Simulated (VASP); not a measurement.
# AlAg (P1) in VASP: single point with LDA

Aim: the single point of AlAg with LDA.

All numbers are computed with VASP 6.6.1; they aren't measurements. Logs are shortened: lines on timing, memory, paths and dates and some standing lists are left out, and cuts for length are marked.

## (1) The cell of the first run

The typed cell holds 2 atoms: a = 2.928 Å, b = 2.990 Å, c = 4.430 Å, α = 91.01°, β = 92.83°, γ = 122.11°.

## (2) Single point, LDA

The input, INCAR:

```
ALGO = Normal ; EDIFF = 1E-6
ENCUT = 500 ; GGA = CA
GGA_COMPAT = F ; ISIF = 2
ISMEAR = 1 ; LASPH = T
LCHARG = F ; LREAL = F
LWAVE = F ; NBANDS = 14
NELM = 120 ; PREC = Accurate
SIGMA = 0.3
```

The input, KPOINTS:

```
k-points
0
Gamma
  9 9 5
```

The input, POSCAR:

```
AlAg
1.0
    2.9263870000     -0.0731596750     -0.0731596750
   -1.5265511250      2.5709048250     -0.0267783000
   -0.1106901000     -0.1106901000      4.4276040000
Al Ag
1 1
Direct
    0.0000000000      0.0000000000      0.5000000000
    0.6666666667      0.3333333333      0.0000000000
```

Potentials or basis: VASP PAW LDA potentials, release 64 (Al, Ag).

The run is started by

```sh
cat potpaw_LDA.64/Al/POTCAR potpaw_LDA.64/Ag/POTCAR > POTCAR
mpirun -np 1 vasp_std > vasp.out
```

OUTCAR:

```text
EDIFF = 1E-6
   ENCUT = 500
   GGA = CA
   ISIF = 2
   ISMEAR = 1
   LASPH = T
   LREAL = F
   NELM = 120
   PREC = Accurate

 ion  position               nearest neighbor table
   1  0.000  0.000  0.500-   2 2.67   2 2.72   2 2.78   2 2.83   2 2.85   2 2.85
   2  0.667  0.333  0.000-   1 2.67   1 2.72   1 2.78   1 2.83   1 2.85   1 2.85

  LATTYP: Found a triclinic cell.
 ALAT       =     2.8650059180
 B/A-ratio  =     1.0436586231
 C/A-ratio  =     1.5463739047
 COS(alpha) =     0.0176764419
 COS(beta)  =     0.0688495106
 COS(gamma) =     0.5004564345

  Lattice vectors:

 A1 = (  -1.3998358750,  -2.4977451500,   0.0999379750)
 A2 = (   1.5265511250,  -2.5709048250,   0.0267783000)
 A3 = (  -0.1106901000,  -0.1106901000,   4.4276040000)

Analysis of symmetry for initial positions (statically):
=====================================================================
 Subroutine PRICEL returns:
 Original cell was already a primitive cell.

 Routine SETGRP: Setting up the symmetry group for a
 triclinic supercell.

 Subroutine GETGRP returns: Found  1 space group operations
 (whereof  1 operations were pure point group operations)
 out of a pool of  2 trial point group operations.

The static configuration has the point symmetry C_1 .

Analysis of symmetry for dynamics (positions and initial velocities):
=====================================================================
 Subroutine PRICEL returns:
 Original cell was already a primitive cell.

 Routine SETGRP: Setting up the symmetry group for a
 triclinic supercell.

 Subroutine GETGRP returns: Found  1 space group operations
 (whereof  1 operations were pure point group operations)
 out of a pool of  2 trial point group operations.

The dynamic configuration has the point symmetry C_1 .

 Subroutine INISYM returns: Found  1 space group operations
 (whereof  1 operations are pure point group operations),
 and found     1 'primitive' translations

----------------------------------------------------------------------------------------

                                     Primitive cell

  volume of cell :      32.7744

  direct lattice vectors                    reciprocal lattice vectors
     2.926387000 -0.073159675 -0.073159675     0.347222207  0.206317642  0.013838496
    -1.526551125  2.570904825 -0.026778300     0.010130485  0.395088908  0.010130485
    -0.110690100 -0.110690100  4.427604000     0.005798608  0.005798608  0.226145721

  length of vectors
     2.928215421  2.990088131  4.430370388     0.404130838  0.395348579  0.226294354

  position of ions in fractional coordinates (direct lattice)
     1.000000000  0.000000000  0.500000000
     0.666666667  0.333333333  0.000000000

  ion indices of the primitive-cell ions
   primitive index   ion index
                 1           1
                 2           2

----------------------------------------------------------------------------------------

 KPOINTS: k-points

Automatic generation of k-mesh.
 Grid dimensions read from file:
 generate k-points for:    9    9    5

 Generating k-lattice:

  Cartesian coordinates                     Fractional coordinates (reciprocal lattice)
     0.038580245  0.022924182  0.001537611     0.111111111 -0.000000000 -0.000000000
     0.001125609  0.043898768  0.001125609     0.000000000  0.111111111  0.000000000
     0.001159722  0.001159722  0.045229144    -0.000000000  0.000000000  0.200000000

  Length of vectors
     0.044903426  0.043927620  0.045258871

  Shift w.r.t. Gamma in fractional coordinates (k-lattice)
     0.000000000  0.000000000  0.000000000

 Subroutine IBZKPT returns following result:
 ===========================================

 Found    203 irreducible k-points:

 Following reciprocal coordinates:
            Coordinates               Weight
  0.000000  0.000000  0.000000      1.000000
  0.111111  0.000000  0.000000      2.000000
  0.222222 -0.000000 -0.000000      2.000000
  0.333333 -0.000000 -0.000000      2.000000
  0.444444 -0.000000 -0.000000      2.000000
  0.000000  0.111111 -0.000000      2.000000
[... 16 lines left out ...]
 -0.111111  0.222222 -0.000000      2.000000
 -0.000000  0.333333 -0.000000      2.000000
 [... further k-points ...]
   k-points           NKPTS =    203   k-points in BZ     NKDIM =    203   number of bands    NBANDS=     14
   number of dos      NEDOS =    301   number of ions     NIONS =      2
   total plane-waves  NPLWV =  18432
   dimension x,y,z NGX =    24 NGY =   24 NGZ =   32
   dimension x,y,z NGXF=    48 NGYF=   48 NGZF=   64
   ions per type =               1   1
   NGX,Y,Z   is equivalent  to a cutoff of  13.63, 13.34, 12.01 a.u.
   NGXF,Y,Z  is equivalent  to a cutoff of  27.25, 26.69, 24.02 a.u.
 SYSTEM =  unknown system
   PREC   = accura    normal or accurate (medium, high low for compatibility)
   ISTART =      0    job   : 0-new  1-cont  2-samecut
   ICHARG =      2    charge: 1-file 2-atom 10-const
   ISPIN  =      1    spin polarized calculation?
   LNONCOLLINEAR =      F non collinear calculations
   LSORBIT =      F    spin-orbit coupling
   LASPH  =      T    aspherical Exc in radial PAW
   ENCUT  =  500.0 eV  36.75 Ry    6.06 a.u.   5.34  5.45  8.08*2*pi/ulx,y,z
   NELM   =    120;   NELMIN=  2; NELMDL= -5     # of ELM steps
   EDIFF  = 0.1E-05   stopping-criterion for ELM
   LREAL  =      F    real-space projection
   EDIFFG = 0.1E-04   stopping-criterion for IOM
   NSW    =      0    number of steps for IOM
   IBRION =     -1    ionic relax: 0-MD 1-quasi-New 2-CG
   NFREE  =      0    steps in history (QN), initial steepest desc. (CG)
   ISIF   =      2    stress and relaxation
   ISYM   =      2    0-nonsym 1-usesym 2-fastsym
   POTIM  = 0.5000    time-step for ionic-motion
   TEBEG  =    0.0;   TEEND  =   0.0 temperature during run
   PSTRESS=    0.0 pullay stress
   NELECT =      14.0000    total number of electrons
   NUPDOWN=      -1.0000    fix difference up-down
   EMIN   =  10.00;   EMAX   =-10.00  energy-range for DOS
   EFERMI =   0.00;   METHOD = LEGACY
   ISMEAR =     1;   SIGMA  =   0.30  broadening in eV -4-tet -1-fermi 0-gaus
   EFERMI_NEDOS =   21; number of points for ismear=-14 and -15
   IALGO  =     38    algorithm
   IMIX   =      4    mixing-type and parameters
     AMIX     =   0.40;   BMIX     =  1.00
     AMIX_MAG =   1.60;   BMIX_MAG =  1.00
  volume/ion in A,a.u.               =      16.39       110.59
  Fermi-wavevector in a.u.,A,eV,Ry     =   1.232933  2.329905 20.682537  1.520124
  Thomas-Fermi vector in A             =   2.367683
   LORBIT       =      0    0 simple, 1 ext, 2 COOP (PROOUT), +10 PAW based schemes
   GGA     = CA    functional components
   LHFCALC =     F    Hartree Fock is set to
   AEXX    =    0.0000 exact exchange contribution
   IVDW    =     0    specifies the selected vdW correction
   LEPSILON=     F    determine dielectric tensor
   LRPA    =     F    only Hartree local field effects (RPA)
 non-spin polarized calculation
 Methfessel and Paxton  Order N= 1 SIGMA  =   0.30
  energy-cutoff  :      500.00
  volume of cell :       32.77
 maximum number of plane-waves:       851
 NGX is ok and might be reduce to    24
   NGX = 11   NGY = 11   NGZ = 17

 number of electron      14.0000004 magnetization

 Free energy of the ion-electron system (eV)
  ---------------------------------------------------
  ext. energy  EPLUGINS =         0.00000000
  ---------------------------------------------------
  free energy    TOTEN  =        -8.10156777 eV

  energy without entropy =       -8.10130510  energy(sigma->0) =       -8.10148022

 E-fermi :   8.9023     XC(G=0): -11.5966

 val. band max:        8.8616379933   @ k =   0.3333   0.1111  -0.0000
 cond. band min:       8.9025861427   @ k =   0.1111   0.4444   0.4000
 fundamental gap:      0.0409481494
 Fermi energy:         8.9022537947

 k-point     1 :       0.0000    0.0000    0.0000
  band No.  band energies     occupation
      1      -1.5670      2.00000
      2       1.8920      2.00000
      3       2.9875      2.00000
      4       3.3888      2.00000
      5       3.9158      2.00000
      6       4.0006      2.00000
      7       6.1038      2.00000
      8       9.0755      0.18075
      9      19.1101      0.00000
     10      20.0613      0.00000
     11      20.1774      0.00000
     12      21.1573      0.00000
     13      21.6657      0.00000
     14      24.6760      0.00000

 k-point     2 :       0.1111    0.0000    0.0000
  band No.  band energies     occupation
      1      -1.2632      2.00000
      2       2.0882      2.00000
      3       3.1272      2.00000
      4       3.3038      2.00000
      5       3.5752      2.00000
      6       3.8803      2.00000
      7       6.7531      2.00000
      8       9.2556     -0.07020
      9      17.4066      0.00000
     10      17.5703      0.00000
     11      19.7142      0.00000
     12      22.2103      0.00000
     13      22.9888      0.00000
     14      23.6951      0.00000

 k-point     3 :       0.2222   -0.0000   -0.0000
  band No.  band energies     occupation
      1      -0.3923      2.00000
      2       2.4266      2.00000
      3       2.9318      2.00000
      4       3.1369      2.00000
      5       3.6882      2.00000
      6       3.7708      2.00000
      7       8.0500      2.00044
      8       9.8653     -0.00005
      9      13.7502     -0.00000
     10      15.9248      0.00000
     11      18.4925      0.00000
     12      20.1065      0.00000
     13      23.7087      0.00000
     14      23.9850      0.00000
[... 324 lines left out ...]
 k-point    23 :      -0.1111    0.2222   -0.0000
  band No.  band energies     occupation
      1      -0.7515      2.00000
      2       2.3330      2.00000
      3       2.8158      2.00000
      4       3.1304      2.00000
      5       3.8081      2.00000
      6       3.8529      2.00000
      7       7.6231      2.00000
      8       9.5368     -0.01082
      9      14.4861     -0.00000
     10      15.3662      0.00000
     11      20.9013      0.00000
     12      22.1241      0.00000
     13      22.8348      0.00000
     14      23.3211      0.00000

 k-point    24 :      -0.0000    0.3333   -0.0000
  band No.  band energies     occupation
      1       0.7724      2.00000
      2       2.2321      2.00000
      3       2.4567      2.00000
      4       3.6438      2.00000
      5       3.7250      2.00000
      6       4.3348      2.00000
      7       9.4429     -0.02869
      8       9.8464     -0.00008
      9      11.0890     -0.00000
     10      15.4362      0.00000
     11      17.0397      0.00000
     12      18.1228      0.00000
     13      19.8613      0.00000
     14      23.5928      0.00000

 [... further k-points ...]

------------------------ aborting loop because EDIFF is reached ----------------------------------------

  FORCE on cell =-STRESS in cart. coord.  units (eV):
  Direction    XX          YY          ZZ          XY          YZ          ZX
  --------------------------------------------------------------------------------------
  -------------------------------------------------------------------------------------
  Total       -0.6475516     -0.5327132     -1.2845048      0.4716557      0.4231969      0.3549018
  in kB      -31.6556197    -26.0417311    -62.7931337     23.0569293     20.6880197     17.3494049
  external PRESSURE =     -40.1634948 kB  Pullay stress =       0.0000000 kB

 VOLUME and BASIS-vectors are now :
 -----------------------------------------------------------------------------
  energy-cutoff  :      500.00
  volume of cell :       32.77
      direct lattice vectors                 reciprocal lattice vectors
     2.926387000 -0.073159675 -0.073159675     0.347222207  0.206317642  0.013838496
    -1.526551125  2.570904825 -0.026778300     0.010130485  0.395088908  0.010130485
    -0.110690100 -0.110690100  4.427604000     0.005798608  0.005798608  0.226145721

 POSITION                                       TOTAL-FORCE (eV/Angst)
 -----------------------------------------------------------------------------------
     -0.05535     -0.05535      2.21380        -0.036280     -0.002242     -0.034125
      1.44207      0.80820     -0.05770         0.036280      0.002242      0.034125
 -----------------------------------------------------------------------------------
    total drift:                                0.000045     -0.000316     -0.000237

  FREE ENERGIE OF THE ION-ELECTRON SYSTEM (eV)
  ---------------------------------------------------
  free  energy   TOTEN  =        -8.1015677749 eV

  energy  without entropy=       -8.1013050970  energy(sigma->0) =       -8.10148022
```

Run time: 31 s. Hardware: 1 thread of AMD EPYC 9R45 (Zen 5), shared host; peak memory 0.18 GiB.

Results:

| Quantity | Value |
| --- | --- |
| Free energy | -8.1016 eV |
| Pressure | -4.0 GPa |
| Largest force | 0.050 eV/Å |
| Band gap on the k mesh | zero (band 7 reaches 10.12 eV, above the bottom of band 8 at 8.00 eV) |

Forces in eV/Å, atoms in the order of the input:
```
Al  -0.036 -0.002 -0.034
Ag   0.036  0.002  0.034
```

Levels at points of the mesh, in eV from the Fermi level:
| k point | band 3 | band 4 | band 5 | band 6 | band 7 | band 8 | band 9 | band 10 | band 11 | band 12 |
| --- | --- | --- | --- | --- | --- | --- | --- | --- | --- | --- |
| (0.00, 0.00, 0.00) | -5.91 | -5.51 | -4.99 | -4.90 | -2.80 | 0.17 | 10.21 | 11.16 | 11.28 | 12.26 |
